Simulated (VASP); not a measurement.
Write the native input for VASP 6.6.1 that does the following.

* Task: electric field gradients
* Functional: r2SCAN
* Potentials or basis: VASP PAW PBE potentials, release 64 (Ni, O)
* Cutoff: 520 eV
* k mesh: 19 × 19 × 19
* Occupations: fermi-dirac, width 0.05 eV
* Spin: collinear spin, ferromagnetic start
* Starting moments: [2.0, 0.0] μB
* Dipole correction: no
* Further INCAR settings: ALGO = Normal; EDIFF = 1e-08; NBANDS = 19

NiO:

```xyz
2
Lattice="0.0000 2.0950 2.0950 2.0950 0.0000 2.0950 2.0950 2.0950 0.0000" Properties=species:S:1:pos:R:3 pbc="T T T"
Ni    0.0000    0.0000    0.0000
O     2.0950    2.0950    2.0950
```

These files were run (other wordings do the same):

POSCAR

```
NiO
1.0
    0.0000000000      2.0950300000      2.0950300000
    2.0950300000      0.0000000000      2.0950300000
    2.0950300000      2.0950300000      0.0000000000
Ni O
1 1
Direct
    0.0000000000      0.0000000000      0.0000000000
    0.5000000000      0.5000000000      0.5000000000
```

INCAR.step1

```
SYSTEM = NiO
  ALGO = Normal
  EDIFF = 1E-4
  ENCUT = 520
  GGA = PE
  ISMEAR = -1
  ISPIN = 2
  LASPH = .True.
  LCHARG = .False.
  LMAXMIX = 4
  LREAL = .False.
  LWAVE = .True.
  MAGMOM = 2 0
  NBANDS = 19
  NELM = 150
  PREC = Accurate
  SIGMA = 0.05
```

INCAR.step2

```
SYSTEM = NiO
  ALGO = Normal
  EDIFF = 1E-8
  ENCUT = 520
  ISIF = 2
  ISMEAR = -1
  ISPIN = 2
  ISTART = 1
  LASPH = .True.
  LCHARG = .False.
  LEFG = .True.
  LMAXMIX = 4
  LMIXTAU = .True.
  LORBIT = 11
  LREAL = .False.
  LWAVE = .False.
  MAGMOM = 2 0
  METAGGA = R2SCAN
  NBANDS = 19
  NELM = 150
  PREC = Accurate
  SIGMA = 0.05
```

KPOINTS

```
k-points
0
Gamma
  19 19 19
  0 0 0
```

Potentials or basis: VASP PAW PBE potentials, release 64 (Ni, O).

The run is started by

```bash
$ cat potpaw_PBE.64/Ni/POTCAR potpaw_PBE.64/O/POTCAR > POTCAR
$ cp INCAR.step1 INCAR
$ mpirun -np 1 vasp_std > vasp.out
$ cp INCAR.step2 INCAR
$ mpirun -np 1 vasp_std > vasp.out
```

It gave:

| Quantity | Value |
| --- | --- |
| Pressure | -0.1 GPa |
| Band gap on the k mesh | 0.76 eV (least direct gap 1.64 eV) |
| Net moment | 2.00 μB per cell |
| Site moments | Ni +1.69; O +0.28 μB |
| Largest electric field gradient by atom | under 0.05 V/Å² on every atom |
| Valence electrons inside the program's atomic spheres | Ni 8.91; O 5.04 |

Caveat: the PAW data sets were made with another functional, which shifts forces and pressure a little; an odd mesh through Γ misses points on the zone boundary, where band edges can lie; a cell with one magnetic atom can't hold antiferromagnetic order, which such compounds often take.

Wall time 3.6 min on 1 thread of Intel(R) Xeon(R) 6975P-C (Granite Rapids), on a shared host, peak memory 0.24 GiB.
